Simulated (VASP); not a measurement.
# Ge (Imma) in VASP: a series of runs

Runs on Ge. Level: PBEsol. Tasks: single point.

Program: VASP 6.6.1. These are calculated values, not measurements. Logs are shortened: lines on timing, memory, paths and dates and some standing lists are left out, and cuts for length are marked.

### Step 1. The cell of the first run

It takes space group Imma (No. 74, orthorhombic). Conventional cell: a = 3.846 Å, b = 4.152 Å, c = 5.439 Å, α = 90.00°, β = 90.00°, γ = 90.00°. Ge (site symmetry mm2) has 4 Ge at 2.36 to 2.48 Å within 3.1 Å.

### Step 2. Single point, PBEsol

Input file INCAR:

```
PREC = Accurate
ENCUT = 500
EDIFF = 1E-6
ISMEAR = 0
SIGMA = 0.1
LREAL = F
LASPH = T
NELM = 120
ALGO = Normal
ISIF = 2
LWAVE = F
LCHARG = F
GGA = PS
NBANDS = 36
GGA_COMPAT = F
```

Input file KPOINTS:

```
regular mesh
0
Gamma
  6 4 4
```

Input file POSCAR:

```
Ge
1.0
    3.8461425448      0.0000000000      0.0000000000
    0.0000000000      5.4392669729      0.0000000000
    0.0000000000      0.0000000000      4.1523754927
Ge
4
Direct
    0.0000000000      0.0000000000      0.0000000000
    0.5000000000      0.2500000000      0.0000000000
    0.5000000000      0.5000000000      0.5000042000
    0.0000000000      0.7500000000      0.5000042000
```

Potentials or basis: VASP PAW PBE potentials, release 64 (Ge_d).

On the command line:

```console
cat potpaw_PBE.64/Ge_d/POTCAR > POTCAR
mpirun -np 1 vasp_std > vasp.out
```

OUTCAR:

```text
PREC = Accurate
   ENCUT = 500
   EDIFF = 1E-6
   ISMEAR = 0
   LREAL = F
   LASPH = T
   NELM = 120
   ISIF = 2
   GGA = PS

 ion  position               nearest neighbor table
   1  0.000  0.000  0.000-   2 2.36   2 2.36   4 2.48   4 2.48
   2  0.500  0.250  0.000-   1 2.36   1 2.36   3 2.48   3 2.48
   3  0.500  0.500  0.500-   4 2.36   4 2.36   2 2.48   2 2.48
   4  0.000  0.750  0.500-   3 2.36   3 2.36   1 2.48   1 2.48

  LATTYP: Found a simple orthorhombic cell.
 ALAT       =     3.8461425448
 B/A-ratio  =     1.0796208004
 C/A-ratio  =     1.4142135684

  Lattice vectors:

 A1 = (  -3.8461425448,   0.0000000000,   0.0000000000)
 A2 = (   0.0000000000,   0.0000000000,   4.1523754927)
 A3 = (   0.0000000000,   5.4392669729,   0.0000000000)

Analysis of symmetry for initial positions (statically):
=====================================================================
 Subroutine PRICEL returns following result:

  LATTYP: Found a base centered monoclinic cell.
 ALAT       =     6.6617143198
 B/A-ratio  =     0.6233193580
 C/A-ratio  =     0.5773502676
 COS(beta)  =    -0.5773502676

  Lattice vectors:

 A1 = (  -1.9230712724,   2.7196334865,  -2.0762051863)
 A2 = (  -1.9230712724,   2.7196334865,   2.0761703064)
 A3 = (   3.8461425448,  -0.0000000000,   0.0000348800)

   2 primitive cells build up your supercell.

 Routine SETGRP: Setting up the symmetry group for a
 simple orthorhombic supercell.

 Subroutine GETGRP returns: Found  8 space group operations
 (whereof  4 operations were pure point group operations)
 out of a pool of  8 trial point group operations.

The static configuration has the point symmetry C_2v.
 The point group associated with its full space group is D_2h.

Analysis of symmetry for dynamics (positions and initial velocities):
=====================================================================
 Subroutine PRICEL returns following result:

  LATTYP: Found a base centered monoclinic cell.
 ALAT       =     6.6617143198
 B/A-ratio  =     0.6233193580
 C/A-ratio  =     0.5773502676
 COS(beta)  =    -0.5773502676

  Lattice vectors:

 A1 = (  -1.9230712724,   2.7196334865,  -2.0762051863)
 A2 = (  -1.9230712724,   2.7196334865,   2.0761703064)
 A3 = (   3.8461425448,  -0.0000000000,   0.0000348800)

   2 primitive cells build up your supercell.

 Routine SETGRP: Setting up the symmetry group for a
 simple orthorhombic supercell.

 Subroutine GETGRP returns: Found  8 space group operations
 (whereof  4 operations were pure point group operations)
 out of a pool of  8 trial point group operations.

The dynamic configuration has the point symmetry C_2v.
 The point group associated with its full space group is D_2h.

 Subroutine INISYM returns: Found  8 space group operations
 (whereof  4 operations are pure point group operations),
 and found     2 'primitive' translations

----------------------------------------------------------------------------------------

                                     Primitive cell

  volume of cell :      43.4343

  direct lattice vectors                    reciprocal lattice vectors
    -1.923071272  2.719633486 -2.076205186     0.000002184  0.183848303 -0.240826005
    -1.923071272  2.719633486  2.076170306    -0.000002184  0.183848303  0.240826005
     3.846142545 -0.000000000  0.000034880     0.260000764  0.183848303  0.000000000

  length of vectors
     3.924950623  3.924932173  3.846142545     0.302980796  0.302980796  0.318434602

  position of ions in fractional coordinates (direct lattice)
     0.000000000  0.000000000  0.000000000
     0.249995800  0.250004200  0.750000000

  ion indices of the primitive-cell ions
   primitive index   ion index
                 1           1
                 2           4

----------------------------------------------------------------------------------------

 KPOINTS: regular mesh

Automatic generation of k-mesh.
 Grid dimensions read from file:
 generate k-points for:    6    4    4

 Generating k-lattice:

  Cartesian coordinates                     Fractional coordinates (reciprocal lattice)
     0.043333461  0.000000000  0.000000000     0.166666667  0.000000000  0.000000000
     0.000000000  0.045962076  0.000000000     0.000000000  0.250000000  0.000000000
     0.000000000  0.000000000  0.060206501     0.000000000  0.000000000  0.250000000

  Length of vectors
     0.043333461  0.045962076  0.060206501

  Shift w.r.t. Gamma in fractional coordinates (k-lattice)
     0.000000000  0.000000000  0.000000000

 Subroutine IBZKPT returns following result:
 ===========================================

 Found     36 irreducible k-points:

 Following reciprocal coordinates:
            Coordinates               Weight
  0.000000  0.000000  0.000000      1.000000
  0.166667  0.000000  0.000000      2.000000
  0.333333  0.000000  0.000000      2.000000
  0.500000  0.000000  0.000000      1.000000
  0.000000  0.250000  0.000000      2.000000
[... 55 lines left out ...]
 Gauss-broadening in eV      SIGMA  =   0.10
  energy-cutoff  :      500.00
  volume of cell :       86.87
 maximum number of plane-waves:      2224
   NGX = 15   NGY = 19   NGZ = 15

 number of electron      56.0000067 magnetization

 Free energy of the ion-electron system (eV)
  ---------------------------------------------------
  ext. energy  EPLUGINS =         0.00000000
  ---------------------------------------------------
  free energy    TOTEN  =       -19.46097269 eV

  energy without entropy =      -19.45879317  energy(sigma->0) =      -19.45988293

 E-fermi :   5.2064     XC(G=0): -10.3283

 val. band max:        5.1677084050   @ k =   0.0000   0.0000   0.0000
 cond. band min:       5.2241579312   @ k =   0.0000   0.0000   0.0000
 fundamental gap:      0.0564495263
 Fermi energy:         5.2064126221

 k-point     1 :       0.0000    0.0000    0.0000
  band No.  band energies     occupation
      1     -19.6314      2.00000
      2     -19.6092      2.00000
      3     -19.5667      2.00000
      4     -19.5586      2.00000
      5     -19.5265      2.00000
      6     -19.5188      2.00000
[... 28 lines left out ...]
     35      11.6981      0.00000
     36      14.5402      0.00000

 k-point     2 :       0.1667    0.0000    0.0000
  band No.  band energies     occupation
      1     -19.6420      2.00000
      2     -19.6083      2.00000
      3     -19.5733      2.00000
      4     -19.5607      2.00000
      5     -19.5437      2.00000
      6     -19.5086      2.00000
[... 28 lines left out ...]
     35      12.8081      0.00000
     36      13.1978      0.00000

 k-point     3 :       0.3333    0.0000    0.0000
  band No.  band energies     occupation
      1     -19.6440      2.00000
      2     -19.5941      2.00000
      3     -19.5900      2.00000
      4     -19.5653      2.00000
      5     -19.5613      2.00000
      6     -19.5104      2.00000
[... 28 lines left out ...]
     35      11.6444      0.00000
     36      11.9049      0.00000

 k-point     4 :       0.5000    0.0000    0.0000
  band No.  band energies     occupation
      1     -19.6235      2.00000
      2     -19.6235      2.00000
      3     -19.5674      2.00000
      4     -19.5674      2.00000
      5     -19.5484      2.00000
      6     -19.5484      2.00000
[... 28 lines left out ...]
     35      10.3733      0.00000
     36      10.3733      0.00000

 k-point     5 :       0.0000    0.2500    0.0000
  band No.  band energies     occupation
      1     -19.6283      2.00000
      2     -19.6126      2.00000
      3     -19.5715      2.00000
      4     -19.5530      2.00000
      5     -19.5428      2.00000
      6     -19.5198      2.00000
[... 655 lines left out ...]
 k-point    22 :       0.1667    0.5000    0.2500
  band No.  band energies     occupation
      1     -19.6297      2.00000
      2     -19.6297      2.00000
      3     -19.5809      2.00000
      4     -19.5809      2.00000
      5     -19.5111      2.00000
      6     -19.5111      2.00000
[... 28 lines left out ...]
     35      10.9096      0.00000
     36      10.9096      0.00000

 k-point    23 :       0.3333    0.5000    0.2500
  band No.  band energies     occupation
      1     -19.6282      2.00000
      2     -19.6282      2.00000
      3     -19.5909      2.00000
      4     -19.5909      2.00000
      5     -19.5115      2.00000
      6     -19.5115      2.00000
[... 28 lines left out ...]
     35      11.8332      0.00000
     36      11.8332      0.00000

 k-point    24 :       0.5000    0.5000    0.2500
  band No.  band energies     occupation
      1     -19.6151      2.00000
      2     -19.6151      2.00000
      3     -19.6042      2.00000
      4     -19.6042      2.00000
      5     -19.5150      2.00000
      6     -19.5150      2.00000
[... 28 lines left out ...]
     35      12.4670      0.00000
     36      12.4670      0.00000

 [... further k-points ...]

------------------------ aborting loop because EDIFF is reached ----------------------------------------

  FORCE on cell =-STRESS in cart. coord.  units (eV):
  Direction    XX          YY          ZZ          XY          YZ          ZX
  --------------------------------------------------------------------------------------
  -------------------------------------------------------------------------------------
  Total        5.8112555      2.7158658     -1.4655312      0.0000000      0.0000000      0.0000000
  in kB      107.1810923     50.0906320    -27.0298277      0.0000000      0.0000000      0.0000000
  external PRESSURE =      43.4139655 kB  Pullay stress =       0.0000000 kB

 VOLUME and BASIS-vectors are now :
 -----------------------------------------------------------------------------
  energy-cutoff  :      500.00
  volume of cell :       86.87
      direct lattice vectors                 reciprocal lattice vectors
     3.846142545  0.000000000  0.000000000     0.260000764  0.000000000  0.000000000
     0.000000000  5.439266973  0.000000000     0.000000000  0.183848303  0.000000000
     0.000000000  0.000000000  4.152375493     0.000000000  0.000000000  0.240826005

 POSITION                                       TOTAL-FORCE (eV/Angst)
 -----------------------------------------------------------------------------------
      0.00000      0.00000      0.00000        -0.000000     -0.875582     -0.000000
      1.92307      1.35982      0.00000         0.000000      0.875582      0.000000
      1.92307      2.71963      2.07621        -0.000000     -0.875582     -0.000000
      0.00000      4.07945      2.07621        -0.000000      0.875582      0.000000
 -----------------------------------------------------------------------------------
    total drift:                                0.000000      0.000000     -0.018640

  FREE ENERGIE OF THE ION-ELECTRON SYSTEM (eV)
  ---------------------------------------------------
  free  energy   TOTEN  =       -19.4609726915 eV

  energy  without entropy=      -19.4587931660  energy(sigma->0) =      -19.45988293
```

Wall time 2.3 min (1 thread of Oxide Virtual Turin-like, shared host); peak memory 0.18 GiB.

What came out:

| Quantity | Value |
| --- | --- |
| Free energy | -19.4610 eV |
| Pressure | 4.3 GPa |
| Largest force | 0.876 eV/Å |
| Band gap on the k mesh | zero (bands 28 and 29 overlap by 0.14 eV) |

Forces on the atoms (eV/Å):
```
Ge   0.000 -0.876  0.000
Ge   0.000  0.876  0.000
Ge   0.000 -0.876  0.000
Ge   0.000  0.876  0.000
```

Stress tensor (GPa, compression positive):
```
10.72  0.00  0.00
 0.00  5.01  0.00
 0.00  0.00 -2.70
```

Levels at points of the mesh, in eV from the Fermi level:
```csv
k point,band 26,band 27,band 28,band 29,band 30,band 31
"(0.00, 0.00, 0.00)",-0.04,0.02,0.07,0.20,0.22,0.94
"(0.50, 0.00, 0.00)",-3.81,-1.84,-1.84,1.51,1.51,4.59
"(0.00, 0.50, 0.00)",-2.53,-1.89,-1.89,0.78,0.78,2.95
"(0.50, 0.50, 0.00)",-1.70,-1.49,-1.49,-0.07,-0.07,3.25
"(0.00, 0.00, 0.50)",-3.95,-1.52,-1.52,2.24,2.24,5.39
"(0.50, 0.00, 0.50)",-3.06,-3.06,-3.06,0.79,0.79,0.79
"(0.00, 0.50, 0.50)",-1.40,-0.99,-0.99,0.66,0.66,3.69
"(0.50, 0.50, 0.50)",-4.06,-4.06,-4.06,4.78,4.78,4.78
```

Caveat: the k points lie up to 0.38 Å⁻¹ apart; semilocal functionals underestimate gaps, and a narrow one can read as zero; the PAW data sets were made with another functional, which shifts forces and pressure a little.

### Step 3. Single point, PBEsol

This run uses another cell than the first one, of 21.54 Å³/atom.

Input file INCAR:

```
PREC = Accurate
ENCUT = 500
EDIFF = 1E-6
ISMEAR = 0
SIGMA = 0.1
LREAL = False
LASPH = True
NELM = 120
ALGO = Normal
ISIF = 2
LWAVE = False
LCHARG = True
GGA = PS
LELF = True
LVHAR = True
NBANDS = 36
GGA_COMPAT = False
```

Input file KPOINTS:

```
regular mesh
0
Gamma
  12 8 10
```

Input file POSCAR:

```
Ge
1.0
    3.8461425448      0.0000000000      0.0000000000
    0.0000000000      5.4392669729      0.0000000000
    0.0000000000      0.0000000000      4.1194373092
Ge
4
Direct
    0.0000000000     -0.0059031297      0.0000000000
    0.5000000000      0.2559031297      0.0000000000
    0.5000000000      0.4940968703      0.5000000000
    0.0000000000      0.7559031297      0.5000000000
```

Potentials or basis: VASP PAW PBE potentials, release 64 (Ge_d).

On the command line:

```console
cat potpaw_PBE.64/Ge_d/POTCAR > POTCAR
mpirun -np 1 vasp_std > vasp.out
```

Wall time 11 min (1 thread of Oxide Virtual Turin-like, shared host); peak memory 0.46 GiB.

The run converged. Its results:

```
Free energy            : -19.5889 eV
Pressure               : 4.3 GPa
Band gap on the k mesh : zero (bands 28 and 29 overlap by 0.38 eV)
```

Forces on the atoms (eV/Å):
```
Ge   0.000  0.003  0.000
Ge   0.000 -0.003  0.000
Ge   0.000  0.003  0.000
Ge   0.000 -0.003  0.000
```

Stress tensor (GPa, compression positive):
```
 7.62  0.00  0.00
 0.00  5.59  0.00
 0.00  0.00 -0.19
```

Levels at points of the mesh, in eV from the Fermi level:
```csv
k point,band 25,band 26,band 27,band 28,band 29,band 30,band 31,band 32
"(0.00, 0.00, 0.00)",-2.91,-0.35,-0.10,0.18,0.28,0.33,1.07,2.39
"(0.50, 0.00, 0.00)",-3.88,-3.88,-2.00,-2.00,1.39,1.39,4.84,4.84
"(0.00, 0.50, 0.00)",-2.64,-2.64,-1.80,-1.80,0.70,0.70,3.00,3.00
"(0.50, 0.50, 0.00)",-1.88,-1.88,-1.36,-1.36,-0.12,-0.12,3.46,3.46
"(0.00, 0.00, 0.50)",-4.00,-4.00,-1.36,-1.36,2.39,2.39,5.14,5.14
"(0.50, 0.00, 0.50)",-3.11,-3.11,-3.11,-3.11,0.75,0.75,0.75,0.75
"(0.00, 0.50, 0.50)",-1.23,-1.23,-1.20,-1.20,0.73,0.73,3.93,3.93
"(0.50, 0.50, 0.50)",-4.12,-4.12,-4.12,-4.12,4.79,4.79,4.79,4.79
```

Caveat: the stress differs along the axes, from -0 to 8 GPa; semilocal functionals underestimate gaps, and a narrow one can read as zero; the PAW data sets were made with another functional, which shifts forces and pressure a little.

### Step 4. Single point, PBEsol

Input file INCAR:

```
PREC = Accurate
ENCUT = 500
EDIFF = 1E-6
ISMEAR = 0
SIGMA = 0.1
LREAL = F
LASPH = T
NELM = 120
ALGO = Normal
ISIF = 2
LWAVE = F
LCHARG = F
GGA = PS
NBANDS = 36
GGA_COMPAT = F
```

Input file KPOINTS:

```
Automatic mesh
0
Gamma
  12 8 10
```

Input file POSCAR:

```
Ge
1.0
    3.8461425448      0.0000000000      0.0000000000
    0.0000000000      5.4392669729      0.0000000000
    0.0000000000      0.0000000000      4.1523754927
Ge
4
Direct
    0.0000000000      0.0000000000      0.0000000000
    0.5000000000      0.2500000000      0.0000000000
    0.5000000000      0.5000000000      0.5000042000
    0.0000000000      0.7500000000      0.5000042000
```

On the command line:

```console
cat potpaw_PBE.64/Ge_d/POTCAR > POTCAR
mpirun -np 1 vasp_std > vasp.out
```

It took 11 min on 1 thread of Oxide Virtual Turin-like, shared host; peak memory 0.46 GiB.

The run converged. Its results:

| Property | Result |
| --- | --- |
| Free energy | -19.5297 eV |
| Pressure | 4.3 GPa |
| Largest force | 0.805 eV/Å |
| Band gap on the k mesh | zero (bands 28 and 29 overlap by 0.14 eV) |

Forces in eV/Å, atoms in the order of the input:
```
Ge   0.000 -0.805  0.000
Ge   0.000  0.805  0.000
Ge   0.000 -0.805  0.000
Ge   0.000  0.805  0.000
```

Stress tensor (GPa, compression positive):
```
10.71  0.00  0.00
 0.00  5.83  0.00
 0.00  0.00 -3.66
```

Levels at points of the mesh, in eV from the Fermi level:
```csv
k point,band 25,band 26,band 27,band 28,band 29,band 30,band 31,band 32
"(0.00, 0.00, 0.00)",-2.97,-0.06,0.01,0.05,0.19,0.20,0.93,2.10
"(0.50, 0.00, 0.00)",-3.82,-3.82,-1.86,-1.86,1.49,1.49,4.58,4.58
"(0.00, 0.50, 0.00)",-2.55,-2.55,-1.90,-1.90,0.76,0.76,2.94,2.94
"(0.50, 0.50, 0.00)",-1.72,-1.72,-1.50,-1.50,-0.09,-0.09,3.23,3.23
"(0.00, 0.00, 0.50)",-3.97,-3.97,-1.53,-1.53,2.23,2.23,5.37,5.37
"(0.50, 0.00, 0.50)",-3.08,-3.08,-3.08,-3.08,0.77,0.77,0.77,0.77
"(0.00, 0.50, 0.50)",-1.41,-1.41,-1.01,-1.01,0.64,0.64,3.68,3.68
"(0.50, 0.50, 0.50)",-4.08,-4.08,-4.08,-4.08,4.76,4.76,4.76,4.76
```

Caveat: the stress differs along the axes, from -4 to 11 GPa; semilocal functionals underestimate gaps, and a narrow one can read as zero; the PAW data sets were made with another functional, which shifts forces and pressure a little.

### Step 5. Summary

```tsv
cell	k mesh	gap on the mesh (eV)	pressure (GPa)	largest force (eV/Å)
a = 3.846, b = 5.439, c = 4.152 Å, 4 atoms, atomic positions A	6 × 4 × 4	none	4.3	0.88
a = 3.846, b = 5.439, c = 4.119 Å, 4 atoms, atomic positions B	12 × 8 × 10	none	4.3	-
a = 3.846, b = 5.439, c = 4.152 Å, 4 atoms, atomic positions A	12 × 8 × 10	none	4.3	0.80
```

Alike in all rows: task single point; level PBEsol; potentials or basis VASP PAW PBE potentials, release 64 (Ge_d); no spin polarisation; cutoff (eV) 500; smearing gaussian 0.1 eV.

Caveats: some runs use coarse meshes; semilocal functionals underestimate gaps, and a narrow one can read as zero; the PAW data sets were made with another functional, which shifts forces and pressure a little; the stress differs along the axes, from -0 to 8 GPa (at least some runs); the stress differs along the axes, from -4 to 11 GPa (at least some runs).

Total energies depend on the potentials used, so only differences within one code and one set of settings carry meaning.

The gap in the log of VASP goes by the Fermi energy; the results here count the filled bands.